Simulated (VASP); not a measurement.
# Si3C2 (P6_3/mmc) in VASP: a series of runs

Runs on Si3C2. Level: PBE. Tasks: single point.

Program: VASP 6.6.1. These are calculated values, not measurements. Logs are shortened: lines on timing, memory, paths and dates and some standing lists are left out, and cuts for length are marked.

### 1 The cell of the first run

It takes space group P6_3/mmc (No. 194, hexagonal). The conventional cell has a = 3.099 Å, b = 3.099 Å, c = 16.382 Å, α = 90.00°, β = 90.00°, γ = 120.00°. Within 3.6 Å of Si (site symmetry -6m2) lie 2 C at 2.73 Å and 12 Si at 3.10 to 3.30 Å. Si (site symmetry 3m) has 3 C at 1.79 Å within 2.4 Å. Within 2.4 Å of C (site symmetry 3m) lie 3 Si at 1.79 Å.

### 2 Single point, PBE, collinear spin

INCAR

```
SYSTEM = Si3C2
ALGO     = Normal         ! electronic algorithm
EDIFF    = 1E-6           ! SCF threshold, eV
ENCUT    = 520            ! plane-wave cutoff, eV
GGA      = PE             ! functional
ISIF     = 2              ! what is computed and relaxed
ISMEAR   = 0              ! smearing method
ISPIN    = 2              ! spin polarisation
LASPH    = .TRUE.         ! aspherical terms in the spheres
LCHARG   = .FALSE.        ! write CHGCAR
LORBIT   = 11             ! projections on sites
LREAL    = .FALSE.        ! projectors in reciprocal space
LWAVE    = .FALSE.        ! write WAVECAR
MAGMOM   = 0 0 0 0 0 0 1 1 1 1 ! initial moments
NBANDS   = 35             ! bands
NELM     = 150            ! most SCF steps
PREC     = Accurate       ! precision mode
SIGMA    = 0.1            ! smearing width, eV
```

KPOINTS

```
k-points
0
G
  6 6 1
  0 0 0
```

POSCAR

```
Si3C2
1.0
    3.0987734086      0.0000000000      0.0000000000
   -1.5493867043      2.6836164924      0.0000000000
    0.0000000000      0.0000000000     16.3816035206
Si C
6 4
Direct
    0.3333333333      0.6666666667      0.2500000000
    0.3333333333      0.6666666667      0.5808264937
    0.3333333333      0.6666666667      0.9191735063
    0.6666666667      0.3333333333      0.0808264937
    0.6666666667      0.3333333333      0.4191735063
    0.6666666667      0.3333333333      0.7500000000
    0.3333333333      0.6666666667      0.0833830195
    0.3333333333      0.6666666667      0.4166169805
    0.6666666667      0.3333333333      0.5833830195
    0.6666666667      0.3333333333      0.9166169805
```

Potentials or basis: VASP PAW PBE potentials, release 64 (Si, C).

On the command line:

```console
cat potpaw_PBE.64/Si/POTCAR potpaw_PBE.64/C/POTCAR > POTCAR
mpirun -np 1 vasp_std > vasp.out
```

OUTCAR:

```text
SYSTEM = Si3C2
   EDIFF = 1E-6
   ENCUT = 520
   GGA = PE
   ISIF = 2
   ISMEAR = 0
   ISPIN = 2
   LASPH = .TRUE.
   LORBIT = 11
   LREAL = .FALSE.
   NELM = 150
   PREC = Accurate

 ion  position               nearest neighbor table
   1  0.333  0.667  0.250-
   2  0.333  0.667  0.581-   9 1.79   9 1.79   9 1.79
   3  0.333  0.667  0.919-  10 1.79  10 1.79  10 1.79
   4  0.667  0.333  0.081-   7 1.79   7 1.79   7 1.79
   5  0.667  0.333  0.419-   8 1.79   8 1.79   8 1.79
   6  0.667  0.333  0.750-
   7  0.333  0.667  0.083-   4 1.79   4 1.79   4 1.79
   8  0.333  0.667  0.417-   5 1.79   5 1.79   5 1.79
   9  0.667  0.333  0.583-   2 1.79   2 1.79   2 1.79
  10  0.667  0.333  0.917-   3 1.79   3 1.79   3 1.79

  LATTYP: Found a hexagonal cell.
 ALAT       =     3.0987734086
 C/A-ratio  =     5.2864799585

  Lattice vectors:

 A1 = (   3.0987734086,   0.0000000000,   0.0000000000)
 A2 = (  -1.5493867043,   2.6836164924,   0.0000000000)
 A3 = (   0.0000000000,   0.0000000000,  16.3816035206)

Analysis of symmetry for initial positions (statically):
=====================================================================
 Subroutine PRICEL returns:
 Original cell was already a primitive cell.

 Routine SETGRP: Setting up the symmetry group for a
 hexagonal supercell.

 Subroutine GETGRP returns: Found 24 space group operations
 (whereof 12 operations were pure point group operations)
 out of a pool of 24 trial point group operations.

The static configuration has the point symmetry D_3d.
 The point group associated with its full space group is D_6h.

Analysis of symmetry for dynamics (positions and initial velocities):
=====================================================================
 Subroutine PRICEL returns:
 Original cell was already a primitive cell.

 Routine SETGRP: Setting up the symmetry group for a
 hexagonal supercell.

 Subroutine GETGRP returns: Found 24 space group operations
 (whereof 12 operations were pure point group operations)
 out of a pool of 24 trial point group operations.

The dynamic configuration has the point symmetry D_3d.
 The point group associated with its full space group is D_6h.

Analysis of structural, dynamic, and magnetic symmetry:
=====================================================================
 Subroutine PRICEL returns:
 Original cell was already a primitive cell.

 Routine SETGRP: Setting up the symmetry group for a
 hexagonal supercell.

 Subroutine GETGRP returns: Found 24 space group operations
 (whereof 12 operations were pure point group operations)
 out of a pool of 24 trial point group operations.

The overall configuration has the point symmetry D_3d.
 The point group associated with its full space group is D_6h.

 Subroutine INISYM returns: Found 24 space group operations
 (whereof 12 operations are pure point group operations),
 and found     1 'primitive' translations

----------------------------------------------------------------------------------------

                                     Primitive cell

  volume of cell :     136.2281

  direct lattice vectors                    reciprocal lattice vectors
     3.098773409  0.000000000  0.000000000     0.322708333  0.186315743  0.000000000
    -1.549386704  2.683616492  0.000000000     0.000000000  0.372631485  0.000000000
     0.000000000  0.000000000 16.381603521     0.000000000  0.000000000  0.061044085

  length of vectors
     3.098773409  3.098773409 16.381603521     0.372631485  0.372631485  0.061044085

  position of ions in fractional coordinates (direct lattice)
     0.333333333  0.666666667  0.250000000
     0.333333333  0.666666667  0.580826494
     0.333333333  0.666666667  0.919173506
     0.666666667  0.333333333  0.080826494
     0.666666667  0.333333333  0.419173506
     0.666666667  0.333333333  0.750000000
     0.333333333  0.666666667  0.083383019
     0.333333333  0.666666667  0.416616981
     0.666666667  0.333333333  0.583383019
     0.666666667  0.333333333  0.916616981

  ion indices of the primitive-cell ions
   primitive index   ion index
                 1           1
                 2           2
                 3           3
                 4           4
                 5           5
                 6           6
                 7           7
                 8           8
                 9           9
                10          10

----------------------------------------------------------------------------------------

 KPOINTS: k-points

Automatic generation of k-mesh.
 Grid dimensions read from file:
 generate k-points for:    6    6    1

 Generating k-lattice:

  Cartesian coordinates                     Fractional coordinates (reciprocal lattice)
     0.053784722  0.031052624  0.000000000     0.166666667  0.000000000  0.000000000
     0.000000000  0.062105248  0.000000000     0.000000000  0.166666667  0.000000000
     0.000000000  0.000000000  0.061044085     0.000000000  0.000000000  1.000000000

  Length of vectors
     0.062105248  0.062105248  0.061044085

  Shift w.r.t. Gamma in fractional coordinates (k-lattice)
     0.000000000  0.000000000  0.000000000

 Subroutine IBZKPT returns following result:
 ===========================================

 Found      7 irreducible k-points:

 Following reciprocal coordinates:
            Coordinates               Weight
  0.000000  0.000000  0.000000      1.000000
  0.166667 -0.000000  0.000000      6.000000
  0.333333  0.000000  0.000000      6.000000
  0.500000  0.000000  0.000000      3.000000
  0.166667  0.166667  0.000000      6.000000
  0.333333  0.166667  0.000000     12.000000
  0.333333  0.333333  0.000000      2.000000
   k-points           NKPTS =      7   k-points in BZ     NKDIM =      7   number of bands    NBANDS=     35
   number of dos      NEDOS =    301   number of ions     NIONS =     10
   total plane-waves  NPLWV =  72576
   dimension x,y,z NGX =    24 NGY =   24 NGZ =  126
   dimension x,y,z NGXF=    48 NGYF=   48 NGZF=  252
   ions per type =               6   4
   NGX,Y,Z   is equivalent  to a cutoff of  12.88, 12.88, 12.79 a.u.
   NGXF,Y,Z  is equivalent  to a cutoff of  25.75, 25.75, 25.57 a.u.
 SYSTEM =  Si3C2
   PREC   = accura    normal or accurate (medium, high low for compatibility)
   ISTART =      0    job   : 0-new  1-cont  2-samecut
   ICHARG =      2    charge: 1-file 2-atom 10-const
   ISPIN  =      2    spin polarized calculation?
   LNONCOLLINEAR =      F non collinear calculations
   LSORBIT =      F    spin-orbit coupling
   LASPH  =      T    aspherical Exc in radial PAW
   ENCUT  =  520.0 eV  38.22 Ry    6.18 a.u.   5.76  5.76 30.46*2*pi/ulx,y,z
   NELM   =    150;   NELMIN=  2; NELMDL= -5     # of ELM steps
   EDIFF  = 0.1E-05   stopping-criterion for ELM
   LREAL  =      F    real-space projection
   EDIFFG = 0.1E-04   stopping-criterion for IOM
   NSW    =      0    number of steps for IOM
   IBRION =     -1    ionic relax: 0-MD 1-quasi-New 2-CG
   NFREE  =      0    steps in history (QN), initial steepest desc. (CG)
   ISIF   =      2    stress and relaxation
   ISYM   =      2    0-nonsym 1-usesym 2-fastsym
   POTIM  = 0.5000    time-step for ionic-motion
   TEBEG  =    0.0;   TEEND  =   0.0 temperature during run
   PSTRESS=    0.0 pullay stress
   NELECT =      40.0000    total number of electrons
   NUPDOWN=      -1.0000    fix difference up-down
   EMIN   =  10.00;   EMAX   =-10.00  energy-range for DOS
   EFERMI =   0.00;   METHOD = LEGACY
   ISMEAR =     0;   SIGMA  =   0.10  broadening in eV -4-tet -1-fermi 0-gaus
   EFERMI_NEDOS =   21; number of points for ismear=-14 and -15
   IALGO  =     38    algorithm
   IMIX   =      4    mixing-type and parameters
     AMIX     =   0.40;   BMIX     =  1.00
     AMIX_MAG =   1.60;   BMIX_MAG =  1.00
  volume/ion in A,a.u.               =      13.62        91.93
  Fermi-wavevector in a.u.,A,eV,Ry     =   1.088109  2.056229 16.109057  1.183982
  Thomas-Fermi vector in A             =   2.224284
   LORBIT       =     11    0 simple, 1 ext, 2 COOP (PROOUT), +10 PAW based schemes
   GGA     = PE    functional components
   LHFCALC =     F    Hartree Fock is set to
   AEXX    =    0.0000 exact exchange contribution
   IVDW    =     0    specifies the selected vdW correction
   LEPSILON=     F    determine dielectric tensor
   LRPA    =     F    only Hartree local field effects (RPA)
 spin polarized calculation
 Gauss-broadening in eV      SIGMA  =   0.10
  energy-cutoff  :      520.00
  volume of cell :      136.23
 maximum number of plane-waves:      3678
 NGX is ok and might be reduce to    24

 number of electron      40.0000001 magnetization       0.0024612

 Free energy of the ion-electron system (eV)
  ---------------------------------------------------
  ext. energy  EPLUGINS =         0.00000000
  ---------------------------------------------------
  free energy    TOTEN  =       -64.16568529 eV

  energy without entropy =      -64.15735945  energy(sigma->0) =      -64.16152237

 E-fermi :   7.9074     XC(G=0): -10.4234

 val. band max:        7.7839523733   @ k =   0.3333   0.1667   0.0000
 cond. band min:       8.0337410869   @ k =   0.3333   0.1667   0.0000
 fundamental gap:      0.2497887136
 Fermi energy:         7.9073941801

 spin component 1

 k-point     1 :       0.0000    0.0000    0.0000
  band No.  band energies     occupation
      1      -8.6025      1.00000
      2      -8.5693      1.00000
      3      -7.4928      1.00000
      4      -7.4164      1.00000
      5      -2.7479      1.00000
      6      -2.2945      1.00000
[... 234 lines left out ...]
     31      12.3276      0.00000
     32      13.7564      0.00000
 Fermi energy:         7.9073941801

 spin component 2

 k-point     1 :       0.0000    0.0000    0.0000
  band No.  band energies     occupation
      1      -8.6025      1.00000
      2      -8.5693      1.00000
      3      -7.4928      1.00000
      4      -7.4164      1.00000
      5      -2.7471      1.00000
      6      -2.2938      1.00000
[... 234 lines left out ...]
     31      12.3286      0.00000
     32      13.7566      0.00000
 [bands above 32 left out]

------------------------ aborting loop because EDIFF is reached ----------------------------------------

  FORCE on cell =-STRESS in cart. coord.  units (eV):
  Direction    XX          YY          ZZ          XY          YZ          ZX
  --------------------------------------------------------------------------------------
  -------------------------------------------------------------------------------------
  Total       -0.1056160     -0.1056160      0.0189180     -0.0000000     -0.0000000      0.0000000
  in kB       -1.2421487     -1.2421487      0.2224946     -0.0000000     -0.0000000      0.0000000
  external PRESSURE =      -0.7539343 kB  Pullay stress =       0.0000000 kB

 VOLUME and BASIS-vectors are now :
 -----------------------------------------------------------------------------
  energy-cutoff  :      520.00
  volume of cell :      136.23
      direct lattice vectors                 reciprocal lattice vectors
     3.098773409  0.000000000  0.000000000     0.322708333  0.186315743  0.000000000
    -1.549386704  2.683616492  0.000000000     0.000000000  0.372631485  0.000000000
     0.000000000  0.000000000 16.381603521     0.000000000  0.000000000  0.061044085

 POSITION                                       TOTAL-FORCE (eV/Angst)
 -----------------------------------------------------------------------------------
     -0.00000      1.78908      4.09540        -0.000000     -0.000000      0.000000
     -0.00000      1.78908      9.51487        -0.000000      0.000000     -0.000400
     -0.00000      1.78908     15.05754         0.000000      0.000000      0.000400
      1.54939      0.89454      1.32407         0.000000     -0.000000     -0.000400
      1.54939      0.89454      6.86673         0.000000     -0.000000      0.000400
      1.54939      0.89454     12.28620        -0.000000     -0.000000      0.000000
     -0.00000      1.78908      1.36595        -0.000000      0.000000      0.001468
     -0.00000      1.78908      6.82485        -0.000000      0.000000     -0.001468
      1.54939      0.89454      9.55675         0.000000     -0.000000      0.001468
      1.54939      0.89454     15.01566         0.000000     -0.000000     -0.001468
 -----------------------------------------------------------------------------------
    total drift:                               -0.000000      0.000000     -0.000000

  FREE ENERGIE OF THE ION-ELECTRON SYSTEM (eV)
  ---------------------------------------------------
  free  energy   TOTEN  =       -64.1656852944 eV

  energy  without entropy=      -64.1573594529  energy(sigma->0) =      -64.16152237

 total charge

# of ion       s       p       d       tot
------------------------------------------
    1        0.926   0.531   0.000   1.456
    2        0.723   0.972   0.000   1.695
    3        0.723   0.972   0.000   1.695
    4        0.723   0.972   0.000   1.695
    5        0.723   0.972   0.000   1.695
    6        0.926   0.531   0.000   1.456
    7        0.862   1.683   0.000   2.545
    8        0.862   1.683   0.000   2.545
    9        0.862   1.683   0.000   2.545
   10        0.862   1.683   0.000   2.545
--------------------------------------------------
tot          8.192  11.682   0.000  19.874

 magnetization (x)

# of ion       s       p       d       tot
------------------------------------------
    1       -0.000   0.000   0.000   0.000
    2        0.000   0.000   0.000   0.000
    3        0.000   0.000   0.000   0.000
    4        0.000   0.000   0.000   0.000
    5        0.000   0.000   0.000   0.000
    6       -0.000   0.000   0.000   0.000
    7       -0.000  -0.000   0.000  -0.000
    8       -0.000  -0.000   0.000  -0.000
    9       -0.000  -0.000   0.000  -0.000
   10       -0.000  -0.000   0.000  -0.000
--------------------------------------------------
tot          0.000   0.000   0.000   0.000
```

Wall time 78 s (1 thread of Intel Xeon 6975P-C (Granite Rapids), shared host); peak memory 0.31 GiB.

Results:

| Property | Result |
| --- | --- |
| Free energy | -64.1657 eV |
| Pressure | -0.1 GPa |
| Band gap on the k mesh | zero (filled and empty bands overlap) |
| Net moment | 0.00 μB per cell |
| Valence electrons inside the program's atomic spheres | Si 1.46, 1.70 (each value once); C 2.54 |

Stress tensor (GPa, compression positive):
```
-0.12  0.00  0.00
 0.00 -0.12  0.00
 0.00  0.00  0.02
```

Caveat: the k points lie up to 0.39 Å⁻¹ apart, too coarse for converged energies and pressures of a metal.

### 3 Single point, PBE, collinear spin

This run uses another cell than the first one, of 14.24 Å³/atom.

INCAR

```
SYSTEM = Si3C2
ALGO = Normal
EDIFF = 1E-7
ENCUT = 520
GGA = PE
ISIF = 2
ISMEAR = 0
ISPIN = 2
LASPH = .True.
LCHARG = .False.
LORBIT = 11
LREAL = .False.
LWAVE = .False.
MAGMOM = 0 0 0 0 0 0 1 1 1 1
NBANDS = 35
NELM = 150
PREC = Accurate
SIGMA = 0.1
```

KPOINTS

```
k-points
0
Gamma
  6 6 1
  0 0 0
```

POSCAR

```
Si3C2
1.0
    2.7040217200      0.0000000000      0.0000000000
   -1.3520108600      2.3417515000      0.0000000000
    0.0000000000      0.0000000000     22.4935825300
Si C
6 4
Direct
    0.3333333300      0.6666666700      0.2500000000
    0.3333333300      0.6666666700      0.6500000000
    0.3333333300      0.6666666700      0.8500000000
    0.6666666700      0.3333333300      0.1500000000
    0.6666666700      0.3333333300      0.3500000000
    0.6666666700      0.3333333300      0.7500000000
    0.3333333300      0.6666666700      0.0500000000
    0.3333333300      0.6666666700      0.4500000000
    0.6666666700      0.3333333300      0.5500000000
    0.6666666700      0.3333333300      0.9500000000
```

Potentials or basis: VASP PAW PBE potentials, release 64 (Si, C).

On the command line:

```console
cat potpaw_PBE.64/Si/POTCAR potpaw_PBE.64/C/POTCAR > POTCAR
mpirun -np 1 vasp_std > vasp.out
```

Wall time 2.2 min (1 thread of Intel Xeon 6975P-C (Granite Rapids), shared host); peak memory 0.31 GiB.

Results (log left out):

* Free energy: -44.7516 eV
* Pressure: -12.9 GPa
* Largest force: 1.301 eV/Å
* Band gap on the k mesh: zero (filled and empty bands overlap)
* Net moment: 0.00 μB per cell
* Valence electrons inside the program's atomic spheres: Si 1.55, 1.50 (each value once); C 1.96

Forces on the atoms (eV/Å):
```
Si   0.000  0.000  0.000
Si   0.000  0.000 -1.301
Si   0.000  0.000  1.301
Si   0.000  0.000 -1.301
Si   0.000  0.000  1.301
Si   0.000  0.000  0.000
C    0.000  0.000  0.031
C    0.000  0.000 -0.031
C    0.000  0.000  0.031
C    0.000  0.000 -0.031
```

Stress tensor (GPa, compression positive):
```
-11.94   0.00   0.00
  0.00 -11.94   0.00
  0.00   0.00 -14.90
```

Levels at points of the mesh, in eV from the Fermi level:
Spin up:
| k point | band 16 | band 17 | band 18 | band 19 | band 20 | band 21 | band 22 | band 23 | band 24 | band 25 |
| --- | --- | --- | --- | --- | --- | --- | --- | --- | --- | --- |
| (0.00, 0.00, 0.00) | 1.88 | 2.71 | 3.50 | 3.50 | 3.50 | 3.50 | 3.83 | 3.83 | 3.83 | 3.83 |
| (0.50, 0.00, 0.00) | -3.10 | -2.77 | -2.62 | -1.70 | -1.46 | -0.86 | 0.38 | 0.94 | 1.66 | 1.83 |
Spin down:
```tsv
k point	band 17	band 18	band 19	band 20	band 21	band 22	band 23	band 24
(0.00, 0.00, 0.00)	2.71	3.50	3.50	3.50	3.50	3.83	3.83	3.83
(0.50, 0.00, 0.00)	-2.77	-2.62	-1.70	-1.46	-0.86	0.38	0.94	1.66
```

Caveat: the k points lie up to 0.45 Å⁻¹ apart, too coarse for converged energies and pressures of a metal; forces of over 1 eV/Å act on the atoms, so gaps and moduli don't describe the material at rest.

(Part 1 of 2 ends here.)

The gap in the log of VASP goes by the Fermi energy; the results here count the filled bands.